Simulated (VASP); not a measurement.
# Rb3Zn2 in VASP: a series of runs, part 2 of 2

VASP 6.6.1.

## (3) Single point, PBE

This run uses another cell than the first one, of 60.09 Å³/atom.

INCAR

```
PREC = Accurate
ENCUT = 500
EDIFF = 1E-6
ISMEAR = 0
SIGMA = 0.2
LREAL = False
LASPH = True
NELM = 120
ALGO = Normal
ISIF = 2
LWAVE = False
LCHARG = False
GGA = PE
NBANDS = 34
GGA_COMPAT = False
```

KPOINTS

```
regular mesh
0
Gamma
  3 3 3
```

POSCAR

```
Rb3Zn2
1.0
    4.4866000550      2.5903397471      4.3084708283
   -4.4866000550      2.5903397471      4.3084708283
    0.0000000000     -5.1806795014      4.3084708239
Rb Zn
3 2
Direct
    0.1642568169      0.8357431831      0.5000000000
    0.5000000000      0.1642568169      0.8357431831
    0.8357431831      0.5000000000      0.1642568169
    0.3415736556      0.3415736556      0.3415736556
    0.6584263444      0.6584263444      0.6584263444
```

Potentials or basis: VASP PAW PBE potentials, release 64 (Rb_sv, Zn).

Command:

```console
cat potpaw_PBE.64/Rb_sv/POTCAR potpaw_PBE.64/Zn/POTCAR > POTCAR
mpirun -np 1 vasp_std > vasp.out
```

OUTCAR:

```text
PREC = Accurate
   ENCUT = 500
   EDIFF = 1E-6
   ISMEAR = 0
   LREAL = False
   LASPH = True
   NELM = 120
   ISIF = 2
   GGA = PE

 ion  position               nearest neighbor table
   1  0.164  0.836  0.500-   4 3.64   5 3.64   4 3.74   5 3.74   3 4.31   2 4.31   2 5.16   3 5.16
                             2 5.16   3 5.16   3 5.22   2 5.22
   2  0.500  0.164  0.836-   4 3.64   5 3.64   4 3.74   5 3.74   1 4.31   3 4.31   1 5.16   1 5.16
                             3 5.16   3 5.16   3 5.22   1 5.22
   3  0.836  0.500  0.164-   5 3.64   4 3.64   5 3.74   4 3.74   1 4.31   2 4.31   1 5.16   1 5.16
                             2 5.16   2 5.16   2 5.22   1 5.22
   4  0.342  0.342  0.342-   2 3.64   1 3.64   3 3.64   2 3.74   3 3.74   1 3.74
   5  0.658  0.658  0.658-   3 3.64   1 3.64   2 3.64   3 3.74   2 3.74   1 3.74

  LATTYP: Found a trigonal (rhomboedric) cell.
 ALAT       =     6.7381274058
 COS(alpha) =     0.1132804710

  Lattice vectors:

 A1 = (   4.4866000550,   2.5903397471,   4.3084708283)
 A2 = (  -4.4866000550,   2.5903397471,   4.3084708283)
 A3 = (   0.0000000000,  -5.1806795014,   4.3084708239)

Analysis of symmetry for initial positions (statically):
=====================================================================
 Subroutine PRICEL returns:
 Original cell was already a primitive cell.

 Routine SETGRP: Setting up the symmetry group for a
 trigonal (rhombohedral) supercell.

 Subroutine GETGRP returns: Found  6 space group operations
 (whereof  6 operations were pure point group operations)
 out of a pool of 12 trial point group operations.

The static configuration has the point symmetry D_3 .

Analysis of symmetry for dynamics (positions and initial velocities):
=====================================================================
 Subroutine PRICEL returns:
 Original cell was already a primitive cell.

 Routine SETGRP: Setting up the symmetry group for a
 trigonal (rhombohedral) supercell.

 Subroutine GETGRP returns: Found  6 space group operations
 (whereof  6 operations were pure point group operations)
 out of a pool of 12 trial point group operations.

The dynamic configuration has the point symmetry D_3 .

 Subroutine INISYM returns: Found  6 space group operations
 (whereof  6 operations are pure point group operations),
 and found     1 'primitive' translations

----------------------------------------------------------------------------------------

                                     Primitive cell

  volume of cell :     300.4336

  direct lattice vectors                    reciprocal lattice vectors
     4.486600055  2.590339747  4.308470828     0.111442962  0.064341624  0.077366970
    -4.486600055  2.590339747  4.308470828    -0.111442962  0.064341624  0.077366970
     0.000000000 -5.180679501  4.308470824     0.000000000 -0.128683248  0.077366970

  length of vectors
     6.738127406  6.738127406  6.738127406     0.150150013  0.150150013  0.150150013

  position of ions in fractional coordinates (direct lattice)
     0.164256817  0.835743183  0.500000000
     0.500000000  0.164256817  0.835743183
     0.835743183  0.500000000  0.164256817
     0.341573656  0.341573656  0.341573656
     0.658426344  0.658426344  0.658426344

  ion indices of the primitive-cell ions
   primitive index   ion index
                 1           1
                 2           2
                 3           3
[... 30 lines left out ...]
            Coordinates               Weight
  0.000000  0.000000  0.000000      1.000000
  0.333333  0.000000 -0.000000      6.000000
  0.333333  0.333333  0.000000      6.000000
 -0.333333  0.333333  0.000000      6.000000
  0.333333  0.333333  0.333333      2.000000
 -0.333333  0.333333  0.333333      6.000000
   k-points           NKPTS =      6   k-points in BZ     NKDIM =      6   number of bands    NBANDS=     34
   number of dos      NEDOS =    301   number of ions     NIONS =      5
   total plane-waves  NPLWV = 125000
   dimension x,y,z NGX =    50 NGY =   50 NGZ =   50
   dimension x,y,z NGXF=   100 NGYF=  100 NGZF=  100
   ions per type =               3   2
   NGX,Y,Z   is equivalent  to a cutoff of  12.34, 12.34, 12.34 a.u.
   NGXF,Y,Z  is equivalent  to a cutoff of  24.67, 24.67, 24.67 a.u.
 SYSTEM =  unknown system
   PREC   = accura    normal or accurate (medium, high low for compatibility)
   ISTART =      0    job   : 0-new  1-cont  2-samecut
   ICHARG =      2    charge: 1-file 2-atom 10-const
   ISPIN  =      1    spin polarized calculation?
   LNONCOLLINEAR =      F non collinear calculations
   LSORBIT =      F    spin-orbit coupling
   LASPH  =      T    aspherical Exc in radial PAW
   ENCUT  =  500.0 eV  36.75 Ry    6.06 a.u.  12.29 12.29 12.29*2*pi/ulx,y,z
   NELM   =    120;   NELMIN=  2; NELMDL= -5     # of ELM steps
   EDIFF  = 0.1E-05   stopping-criterion for ELM
   LREAL  =      F    real-space projection
   EDIFFG = 0.1E-04   stopping-criterion for IOM
   NSW    =      0    number of steps for IOM
   IBRION =     -1    ionic relax: 0-MD 1-quasi-New 2-CG
   NFREE  =      0    steps in history (QN), initial steepest desc. (CG)
   ISIF   =      2    stress and relaxation
   ISYM   =      2    0-nonsym 1-usesym 2-fastsym
   POTIM  = 0.5000    time-step for ionic-motion
   TEBEG  =    0.0;   TEEND  =   0.0 temperature during run
   PSTRESS=    0.0 pullay stress
   NELECT =      51.0000    total number of electrons
   NUPDOWN=      -1.0000    fix difference up-down
   EMIN   =  10.00;   EMAX   =-10.00  energy-range for DOS
   EFERMI =   0.00;   METHOD = LEGACY
   ISMEAR =     0;   SIGMA  =   0.20  broadening in eV -4-tet -1-fermi 0-gaus
   EFERMI_NEDOS =   21; number of points for ismear=-14 and -15
   IALGO  =     38    algorithm
   IMIX   =      4    mixing-type and parameters
     AMIX     =   0.40;   BMIX     =  1.00
     AMIX_MAG =   1.60;   BMIX_MAG =  1.00
  volume/ion in A,a.u.               =      60.09       405.49
  Fermi-wavevector in a.u.,A,eV,Ry     =   0.906460  1.712961 11.179500  0.821670
  Thomas-Fermi vector in A             =   2.030151
   LORBIT       =      0    0 simple, 1 ext, 2 COOP (PROOUT), +10 PAW based schemes
   GGA     = PE    functional components
   LHFCALC =     F    Hartree Fock is set to
   AEXX    =    0.0000 exact exchange contribution
   IVDW    =     0    specifies the selected vdW correction
   LEPSILON=     F    determine dielectric tensor
   LRPA    =     F    only Hartree local field effects (RPA)
 non-spin polarized calculation
 Gauss-broadening in eV      SIGMA  =   0.20
  energy-cutoff  :      500.00
  volume of cell :      300.43
 maximum number of plane-waves:      7671
 NGX is ok and might be reduce to    50
   NGX = 25   NGY = 25   NGZ = 25

 number of electron      51.0000040 magnetization

 Free energy of the ion-electron system (eV)
  ---------------------------------------------------
  ext. energy  EPLUGINS =         0.00000000
  ---------------------------------------------------
  free energy    TOTEN  =        -3.79123998 eV

  energy without entropy =       -3.70359064  energy(sigma->0) =       -3.74741531

 E-fermi :   0.0104     XC(G=0):  -6.1951

 val. band max:       -0.0515855824   @ k =  -0.3333   0.3333   0.3333
 cond. band min:       0.1187556932   @ k =   0.0000   0.0000   0.0000
 fundamental gap:      0.1703412756
 Fermi energy:         0.0103754114

 k-point     1 :       0.0000    0.0000    0.0000
  band No.  band energies     occupation
      1     -28.4522      2.00000
      2     -28.4418      2.00000
      3     -28.4418      2.00000
      4     -12.6379      2.00000
      5     -12.6379      2.00000
      6     -12.5566      2.00000
[... 211 lines left out ...]
     33       2.8261      0.00000
     34       3.1401      0.00000

------------------------ aborting loop because EDIFF is reached ----------------------------------------

  FORCE on cell =-STRESS in cart. coord.  units (eV):
  Direction    XX          YY          ZZ          XY          YZ          ZX
  --------------------------------------------------------------------------------------
  -------------------------------------------------------------------------------------
  Total       -0.3646900     -0.3646900      0.9707594      0.0000000     -0.0000000      0.0000000
  in kB       -1.9448494     -1.9448494      5.1769468      0.0000000     -0.0000000      0.0000000
  external PRESSURE =       0.4290826 kB  Pullay stress =       0.0000000 kB

 VOLUME and BASIS-vectors are now :
 -----------------------------------------------------------------------------
  energy-cutoff  :      500.00
  volume of cell :      300.43
      direct lattice vectors                 reciprocal lattice vectors
     4.486600055  2.590339747  4.308470828     0.111442962  0.064341624  0.077366970
    -4.486600055  2.590339747  4.308470828    -0.111442962  0.064341624  0.077366970
     0.000000000 -5.180679501  4.308470824     0.000000000 -0.128683248  0.077366970

 POSITION                                       TOTAL-FORCE (eV/Angst)
 -----------------------------------------------------------------------------------
     -3.01269     -0.00000      6.46271        -0.070760      0.000000     -0.000000
      1.50635     -2.60907      6.46271         0.035380     -0.061280     -0.000000
      1.50635      2.60907      6.46271         0.035380      0.061280      0.000000
      0.00000     -0.00000      4.41498         0.000000     -0.000000      0.054423
      0.00000     -0.00000      8.51043         0.000000      0.000000     -0.054423
 -----------------------------------------------------------------------------------
    total drift:                                0.000000      0.000000     -0.000000

  FREE ENERGIE OF THE ION-ELECTRON SYSTEM (eV)
  ---------------------------------------------------
  free  energy   TOTEN  =        -3.7912399838 eV

  energy  without entropy=       -3.7035906425  energy(sigma->0) =       -3.74741531
```

stdout:

```text
POSCAR found type information on POSCAR RbZn
 POSCAR found :  2 types and       5 ions
 scaLAPACK will be used
 LDA part: xc-table for (Slater+PW92), standard interpolation
 POSCAR, INCAR and KPOINTS ok, starting setup
 FFT: planning ... GRIDC
 FFT: planning ... GRID_SOFT
 FFT: planning ... GRID
 WAVECAR not read
 entering main loop
```

Run time: 69 s. Hardware: 1 thread of Intel Xeon 8481C, shared host; peak memory 0.35 GiB.

Results:

| Item | Value |
| --- | --- |
| Free energy | -3.7912 eV |
| Pressure | 0.0 GPa |
| Largest force | 0.071 eV/Å |
| Band gap on the k mesh | zero (an odd number of electrons rules out a gap without spin polarisation) |

Forces in eV/Å, atoms in the order of the input:
```
Rb  -0.071  0.000  0.000
Rb   0.035 -0.061  0.000
Rb   0.035  0.061  0.000
Zn   0.000  0.000  0.054
Zn   0.000  0.000 -0.054
```

The gap in the log of VASP goes by the Fermi energy; the results here count the filled bands.